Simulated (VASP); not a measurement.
# KMgF3 (Pm-3m) in VASP: a series of runs

The runs below take KMgF3 through single point, relaxation of cell and atoms, with r2SCAN.

Everything below comes from runs of VASP 6.6.1. Logs are shortened: lines on timing, memory, paths and dates and some standing lists are left out, and cuts for length are marked.

## 1. The cell of the first run

It takes space group Pm-3m (No. 221, cubic). The conventional cell has a = 3.980 Å, b = 3.980 Å, c = 3.980 Å, α = 90.00°, β = 90.00°, γ = 90.00°. K (site symmetry m-3m) has 12 F at 2.81 Å and 8 Mg at 3.45 Å within 3.7 Å. Within 2.6 Å of Mg (site symmetry m-3m) lie 6 F at 1.99 Å. F (site symmetry 4/mmm) has 2 Mg at 1.99 Å within 2.6 Å.

## 2. Single point, r2SCAN

Contents of POSCAR:

```
KMgF3
1.0
    3.9802414758      0.0000000000      0.0000000000
    0.0000000000      3.9802414758      0.0000000000
    0.0000000000      0.0000000000      3.9802414758
K Mg F
1 1 3
Direct
    0.5000000000      0.5000000000      0.5000000000
    0.0000000000      0.0000000000      0.0000000000
    0.5000000000      0.0000000000      0.0000000000
    0.0000000000      0.5000000000      0.0000000000
    0.0000000000      0.0000000000      0.5000000000
```

Contents of INCAR.step1:

```
  ALGO = Normal
  EDIFF = 1E-4
  ENCUT = 520
  GGA = PE
  ISMEAR = 0
  LASPH = True
  LCHARG = False
  LREAL = False
  LWAVE = True
  NBANDS = 24
  NELM = 80
  PREC = Accurate
  SIGMA = 0.02
```

Contents of INCAR.step2:

```
  ALGO = Normal
  EDIFF = 1E-6
  ENCUT = 520
  ISIF = 2
  ISMEAR = 0
  ISTART = 1
  LASPH = True
  LCHARG = False
  LMIXTAU = True
  LREAL = False
  LWAVE = False
  METAGGA = R2SCAN
  NBANDS = 24
  NELM = 80
  PREC = Accurate
  SIGMA = 0.02
```

Contents of KPOINTS:

```
k-points
0
Gamma
  6 6 6
```

Potentials or basis: VASP PAW PBE potentials, release 64 (K_sv, Mg, F).

The run is started by

```sh
> cat potpaw_PBE.64/K_sv/POTCAR potpaw_PBE.64/Mg/POTCAR potpaw_PBE.64/F/POTCAR > POTCAR
> cp INCAR.step1 INCAR
> mpirun -np 1 vasp_std > vasp.out
> cp INCAR.step2 INCAR
> mpirun -np 1 vasp_std > vasp.out
```

OUTCAR:

```text
EDIFF = 1E-6
   ENCUT = 520
   ISIF = 2
   ISMEAR = 0
   ISTART = 1
   LASPH = True
   LREAL = False
   METAGGA = R2SCAN
   NELM = 80
   PREC = Accurate

 ion  position               nearest neighbor table
   1  0.500  0.500  0.500-   3 2.81   4 2.81   5 2.81   3 2.81   4 2.81   3 2.81   5 2.81   3 2.81
                             4 2.81   5 2.81   4 2.81   5 2.81   2 3.45   2 3.45   2 3.45   2 3.45
   2  0.000  0.000  0.000-   3 1.99   4 1.99   5 1.99   5 1.99   4 1.99   3 1.99   1 3.45   1 3.45
                             1 3.45   1 3.45   1 3.45   1 3.45   1 3.45   1 3.45
   3  0.500  0.000  0.000-   2 1.99   2 1.99   1 2.81   1 2.81   1 2.81   1 2.81
   4  0.000  0.500  0.000-   2 1.99   2 1.99   1 2.81   1 2.81   1 2.81   1 2.81
   5  0.000  0.000  0.500-   2 1.99   2 1.99   1 2.81   1 2.81   1 2.81   1 2.81

  LATTYP: Found a simple cubic cell.
 ALAT       =     3.9802414758

  Lattice vectors:

 A1 = (   3.9802414758,   0.0000000000,   0.0000000000)
 A2 = (   0.0000000000,   3.9802414758,   0.0000000000)
 A3 = (   0.0000000000,   0.0000000000,   3.9802414758)

Analysis of symmetry for initial positions (statically):
=====================================================================
 Subroutine PRICEL returns:
 Original cell was already a primitive cell.

 Routine SETGRP: Setting up the symmetry group for a
 simple cubic supercell.

 Subroutine GETGRP returns: Found 48 space group operations
 (whereof 48 operations were pure point group operations)
 out of a pool of 48 trial point group operations.

The static configuration has the point symmetry O_h .

Analysis of symmetry for dynamics (positions and initial velocities):
=====================================================================
 Subroutine PRICEL returns:
 Original cell was already a primitive cell.

 Routine SETGRP: Setting up the symmetry group for a
 simple cubic supercell.

 Subroutine GETGRP returns: Found 48 space group operations
 (whereof 48 operations were pure point group operations)
 out of a pool of 48 trial point group operations.

The dynamic configuration has the point symmetry O_h .

 Subroutine INISYM returns: Found 48 space group operations
 (whereof 48 operations are pure point group operations),
 and found     1 'primitive' translations

----------------------------------------------------------------------------------------

                                     Primitive cell
[... 92 lines left out ...]
   EDIFF  = 0.1E-05   stopping-criterion for ELM
   LREAL  =      F    real-space projection
   EDIFFG = 0.1E-04   stopping-criterion for IOM
   NSW    =      0    number of steps for IOM
   IBRION =     -1    ionic relax: 0-MD 1-quasi-New 2-CG
   NFREE  =      0    steps in history (QN), initial steepest desc. (CG)
   ISIF   =      2    stress and relaxation
   ISYM   =      2    0-nonsym 1-usesym 2-fastsym
   POTIM  = 0.5000    time-step for ionic-motion
   TEBEG  =    0.0;   TEEND  =   0.0 temperature during run
   PSTRESS=    0.0 pullay stress
   NELECT =      32.0000    total number of electrons
   NUPDOWN=      -1.0000    fix difference up-down
   EMIN   =  10.00;   EMAX   =-10.00  energy-range for DOS
   EFERMI =   0.00;   METHOD = LEGACY
   ISMEAR =     0;   SIGMA  =   0.02  broadening in eV -4-tet -1-fermi 0-gaus
   EFERMI_NEDOS =   21; number of points for ismear=-14 and -15
   IALGO  =     38    algorithm
   IMIX   =      4    mixing-type and parameters
     AMIX     =   0.40;   BMIX     =  1.00
     AMIX_MAG =   1.60;   BMIX_MAG =  1.00
  volume/ion in A,a.u.               =      12.61        85.10
  Fermi-wavevector in a.u.,A,eV,Ry     =   1.305816  2.467635 23.200057  1.705156
  Thomas-Fermi vector in A             =   2.436660
   LORBIT       =      0    0 simple, 1 ext, 2 COOP (PROOUT), +10 PAW based schemes
   METAGGA = R2SCAN    functional components
   LHFCALC =     F    Hartree Fock is set to
   AEXX    =    0.0000 exact exchange contribution
   IVDW    =     0    specifies the selected vdW correction
   LEPSILON=     F    determine dielectric tensor
   LRPA    =     F    only Hartree local field effects (RPA)
 non-spin polarized calculation
 Gauss-broadening in eV      SIGMA  =   0.02
  energy-cutoff  :      520.00
  volume of cell :       63.06
 maximum number of plane-waves:      1743
 NGX is ok and might be reduce to    30

 number of electron      31.9999959 magnetization

 Free energy of the ion-electron system (eV)
  ---------------------------------------------------
  ext. energy  EPLUGINS =         0.00000000
  ---------------------------------------------------
  free energy    TOTEN  =       -37.41569303 eV

  energy without entropy =      -37.41569303  energy(sigma->0) =      -37.41569303

 E-fermi :  -2.0466     XC(G=0): -10.2272

 val. band max:       -2.1954480386   @ k =   0.5000   0.5000   0.5000
 cond. band min:       6.0862715443   @ k =   0.0000   0.0000   0.0000
 fundamental gap:      8.2817195829
 Fermi energy:        -2.0466214375

 k-point     1 :       0.0000    0.0000    0.0000
  band No.  band energies     occupation
      1     -28.7862      2.00000
      2     -23.4472      2.00000
      3     -22.8114      2.00000
      4     -22.8114      2.00000
      5     -11.5135      2.00000
      6     -11.5135      2.00000
[... 529 lines left out ...]
     23      14.0704      0.00000
     24      14.0704      0.00000

------------------------ aborting loop because EDIFF is reached ----------------------------------------

  FORCE on cell =-STRESS in cart. coord.  units (eV):
  Direction    XX          YY          ZZ          XY          YZ          ZX
  --------------------------------------------------------------------------------------
  -------------------------------------------------------------------------------------
  Total       -0.2311681     -0.2311681     -0.2311681      0.0000000     -0.0000000      0.0000000
  in kB       -5.8736793     -5.8736793     -5.8736793      0.0000000     -0.0000000      0.0000000
  external PRESSURE =      -5.8736793 kB  Pullay stress =       0.0000000 kB

 VOLUME and BASIS-vectors are now :
 -----------------------------------------------------------------------------
  energy-cutoff  :      520.00
  volume of cell :       63.06
      direct lattice vectors                 reciprocal lattice vectors
     3.980241476  0.000000000  0.000000000     0.251241038  0.000000000  0.000000000
     0.000000000  3.980241476  0.000000000     0.000000000  0.251241038  0.000000000
     0.000000000  0.000000000  3.980241476     0.000000000  0.000000000  0.251241038

 POSITION                                       TOTAL-FORCE (eV/Angst)
 -----------------------------------------------------------------------------------
      1.99012      1.99012      1.99012         0.000000      0.000000      0.000000
      0.00000      0.00000      0.00000         0.000000      0.000000      0.000000
      1.99012      0.00000      0.00000         0.000000      0.000000      0.000000
      0.00000      1.99012      0.00000         0.000000      0.000000      0.000000
      0.00000      0.00000      1.99012         0.000000      0.000000      0.000000
 -----------------------------------------------------------------------------------
    total drift:                                0.000000     -0.000000      0.000000

  FREE ENERGIE OF THE ION-ELECTRON SYSTEM (eV)
  ---------------------------------------------------
  free  energy   TOTEN  =       -37.4156930338 eV

  energy  without entropy=      -37.4156930338  energy(sigma->0) =      -37.41569303
```

OUTCAR.step1:

```text
EDIFF = 1E-4
   ENCUT = 520
   GGA = PE
   ISMEAR = 0
[... 768 lines left out ...]
      0.00000      0.00000      0.00000         0.000000      0.000000      0.000000
      1.99012      0.00000      0.00000         0.000000      0.000000      0.000000
      0.00000      1.99012      0.00000         0.000000      0.000000      0.000000
      0.00000      0.00000      1.99012         0.000000      0.000000      0.000000
 -----------------------------------------------------------------------------------
    total drift:                                0.000000     -0.000000      0.000000

  FREE ENERGIE OF THE ION-ELECTRON SYSTEM (eV)
  ---------------------------------------------------
  free  energy   TOTEN  =       -24.4080807834 eV

  energy  without entropy=      -24.4080807834  energy(sigma->0) =      -24.40808078
```

OSZICAR.step1:

```text
N       E                     dE             d eps       ncg     rms          rms(c)
DAV:   1     0.217413338773E+03    0.21741E+03   -0.17454E+04  1000   0.128E+03
DAV:   2    -0.148691635887E+02   -0.23228E+03   -0.22590E+03  1224   0.340E+02
DAV:   3    -0.260814181081E+02   -0.11212E+02   -0.11153E+02  1352   0.692E+01
DAV:   4    -0.266144108587E+02   -0.53299E+00   -0.53293E+00  1296   0.902E+00
DAV:   5    -0.266170051941E+02   -0.25943E-02   -0.25943E-02  1280   0.718E-01    0.902E+00
DAV:   6    -0.244049648738E+02    0.22120E+01   -0.71486E+00  1136   0.191E+01    0.406E+00
DAV:   7    -0.244081523523E+02   -0.31875E-02   -0.32471E-01  1112   0.296E+00    0.240E+00
DAV:   8    -0.244085857282E+02   -0.43338E-03   -0.74426E-02  1176   0.244E+00    0.333E-01
DAV:   9    -0.244078063358E+02    0.77939E-03   -0.17346E-02  1192   0.908E-01    0.152E-01
DAV:  10    -0.244080779110E+02   -0.27158E-03   -0.10498E-03  1152   0.215E-01    0.897E-02
DAV:  11    -0.244080807834E+02   -0.28724E-05   -0.39504E-05   840   0.556E-02
   1 F= -.24408081E+02 E0= -.24408081E+02  d E =-.462375E-51
```

Run time: 1.9 min. Hardware: 1 thread of Intel Xeon Platinum 8375C at 2.90GHz (Ice Lake), shared host; peak memory 0.18 GiB.

Results:

| Item | Value |
| --- | --- |
| Free energy | -37.4157 eV |
| Pressure | -0.6 GPa |
| Band gap on the k mesh | 8.28 eV (least direct gap 8.60 eV) |

Caveat: the PAW data sets were made with another functional, which shifts forces and pressure a little.

## 3. Relaxation of cell and atoms, r2SCAN

This run uses another cell than the first one, of 13.33 Å³/atom.

Edit POSCAR of step 2 so:

```diff
@@ -2,5 +2,5 @@
 1.0
-    3.9802414758      0.0000000000      0.0000000000
-    0.0000000000      3.9802414758      0.0000000000
-    0.0000000000      0.0000000000      3.9802414758
+    4.0541864042      0.0000000000      0.0000000000
+    0.0000000000      4.0541864042      0.0000000000
+    0.0000000000      0.0000000000      4.0541864042
 K Mg F
```

Contents of INCAR.step1:

```
SYSTEM = KMgF3
PREC = Accurate ; ENCUT = 600
ISMEAR = 0 ; SIGMA = 0.02
LREAL = .FALSE. ; LASPH = .TRUE.
NELM = 80 ; GGA = PE
ALGO = Normal ; EDIFF = 1E-4
LWAVE = .TRUE. ; LCHARG = .FALSE.
```

Contents of INCAR.step2:

```
SYSTEM = KMgF3
PREC = Accurate ; ENCUT = 600
EDIFF = 1E-6 ; ISMEAR = 0
SIGMA = 0.02 ; LREAL = .FALSE.
LASPH = .TRUE. ; NELM = 80
ALGO = Normal ; ISIF = 3
LWAVE = .FALSE. ; LCHARG = .FALSE.
METAGGA = R2SCAN ; LMIXTAU = .TRUE.
IBRION = 2 ; NSW = 70
EDIFFG = -0.005 ; ISTART = 1
```

Contents of KPOINTS:

```
regular mesh
0
G
  6 6 6
  0 0 0
```

Potentials or basis: VASP PAW PBE potentials, release 64 (K_sv, Mg, F).

The run is started by

```sh
> cat potpaw_PBE.64/K_sv/POTCAR potpaw_PBE.64/Mg/POTCAR potpaw_PBE.64/F/POTCAR > POTCAR
> cp INCAR.step1 INCAR
> mpirun -np 1 vasp_std > vasp.out
> cp INCAR.step2 INCAR
> mpirun -np 1 vasp_std > vasp.out
```

OUTCAR:

```text
SYSTEM = KMgF3
   PREC = Accurate
   ENCUT = 600
   EDIFF = 1E-6
   ISMEAR = 0
   LREAL = .FALSE.
   LASPH = .TRUE.
   NELM = 80
   ISIF = 3
   METAGGA = R2SCAN
   IBRION = 2
   NSW = 70
   EDIFFG = -0.005
   ISTART = 1

 ion  position               nearest neighbor table
   1  0.500  0.500  0.500-   2 3.51   2 3.51   2 3.51   2 3.51   2 3.51   2 3.51   2 3.51   2 3.51

   2  0.000  0.000  0.000-   3 2.03   4 2.03   5 2.03   5 2.03   4 2.03   3 2.03   1 3.51   1 3.51
                             1 3.51   1 3.51   1 3.51   1 3.51   1 3.51   1 3.51
   3  0.500  0.000  0.000-   2 2.03   2 2.03
   4  0.000  0.500  0.000-   2 2.03   2 2.03
   5  0.000  0.000  0.500-   2 2.03   2 2.03

  LATTYP: Found a simple cubic cell.
 ALAT       =     4.0541864042

  Lattice vectors:

 A1 = (   4.0541864042,   0.0000000000,   0.0000000000)
 A2 = (   0.0000000000,   4.0541864042,   0.0000000000)
 A3 = (   0.0000000000,   0.0000000000,   4.0541864042)
[... 182 lines left out ...]
 cond. band min:       5.3964480755   @ k =   0.0000   0.0000   0.0000
 fundamental gap:      7.8612931577
 Fermi energy:        -2.3074243046

 k-point     1 :       0.0000    0.0000    0.0000
  band No.  band energies     occupation
      1     -29.1685      2.00000
      2     -23.5753      2.00000
      3     -23.0073      2.00000
      4     -23.0073      2.00000
      5     -11.8883      2.00000
      6     -11.8883      2.00000
[... 526 lines left out ...]
--------------------------------------- Ionic step        3  -------------------------------------------

 number of electron      31.9999995 magnetization

 Free energy of the ion-electron system (eV)
  ---------------------------------------------------
  ext. energy  EPLUGINS =         0.00000000
  ---------------------------------------------------
  free energy    TOTEN  =       -37.43903056 eV

  energy without entropy =      -37.43903056  energy(sigma->0) =      -37.43903056

 E-fermi :  -2.0581     XC(G=0): -10.2774

 val. band max:       -2.1533115010   @ k =   0.5000   0.5000   0.5000
 cond. band min:       6.2097991058   @ k =   0.0000   0.0000   0.0000
 fundamental gap:      8.3631106068
 Fermi energy:        -2.0581197340

 k-point     1 :       0.0000    0.0000    0.0000
  band No.  band energies     occupation
      1     -28.7192      2.00000
      2     -23.4295      2.00000
      3     -22.7808      2.00000
      4     -22.7808      2.00000
      5     -11.4482      2.00000
      6     -11.4482      2.00000
[... 481 lines left out ...]
  FREE ENERGIE OF THE ION-ELECTRON SYSTEM (eV)
  ---------------------------------------------------
  free  energy   TOTEN  =       -37.4390305637 eV

  energy  without entropy=      -37.4390305637  energy(sigma->0) =      -37.43903056

 reached required accuracy - stopping structural energy minimisation
```

OUTCAR.step1:

```text
SYSTEM = KMgF3
   PREC = Accurate
   ENCUT = 600
   ISMEAR = 0
   LREAL = .FALSE.
   LASPH = .TRUE.
[... 687 lines left out ...]
      2.02709      0.00000      0.00000         0.000000      0.000000      0.000000
      0.00000      2.02709      0.00000         0.000000      0.000000      0.000000
      0.00000      0.00000      2.02709         0.000000      0.000000      0.000000
 -----------------------------------------------------------------------------------
    total drift:                                0.000000      0.000000     -0.000000

  FREE ENERGIE OF THE ION-ELECTRON SYSTEM (eV)
  ---------------------------------------------------
  free  energy   TOTEN  =       -24.4572084167 eV

  energy  without entropy=      -24.4572084167  energy(sigma->0) =      -24.45720842
```

It took 3.7 min on 1 thread of Intel Xeon Platinum 8375C at 2.90GHz (Ice Lake), shared host; peak memory 0.22 GiB.

Results:

| Property | Result |
| --- | --- |
| Free energy | -37.4390 eV |
| Relaxed volume | 12.49 Å³/atom |
| Relaxed cell | a = 3.968 Å, b = 3.968 Å, c = 3.968 Å, α = 90.00°, β = 90.00°, γ = 90.00° |
| Space group after relaxing (to 0.1 Å) | Pm-3m (No. 221) |
| Energy gained by relaxing | 12.5 meV/atom |
| Ionic steps | 3 |
| Pressure after relaxing | 0.0 GPa |
| Band gap on the k mesh | 8.36 eV (least direct gap 8.68 eV) |

The path:
```
step  energy change (eV)  largest force (eV/Å)  pressure (GPa)  volume (Å³)
   1              0.0000                0.0000           -4.50        66.64
   2             -0.0609                0.0000           -0.81        63.09
   3             -0.0625                0.0000            0.00        62.46
```

Final structure:
```xyz
5
Lattice="3.9676 0.0000 0.0000 0.0000 3.9676 0.0000 0.0000 0.0000 3.9676" Properties=species:S:1:pos:R:3 pbc="T T T"
K     1.9838    1.9838    1.9838
Mg    0.0000    0.0000    0.0000
F     1.9838    0.0000    0.0000
F     0.0000    1.9838    0.0000
F     0.0000    0.0000    1.9838
```

Caveat: the PAW data sets were made with another functional, which shifts forces and pressure a little.
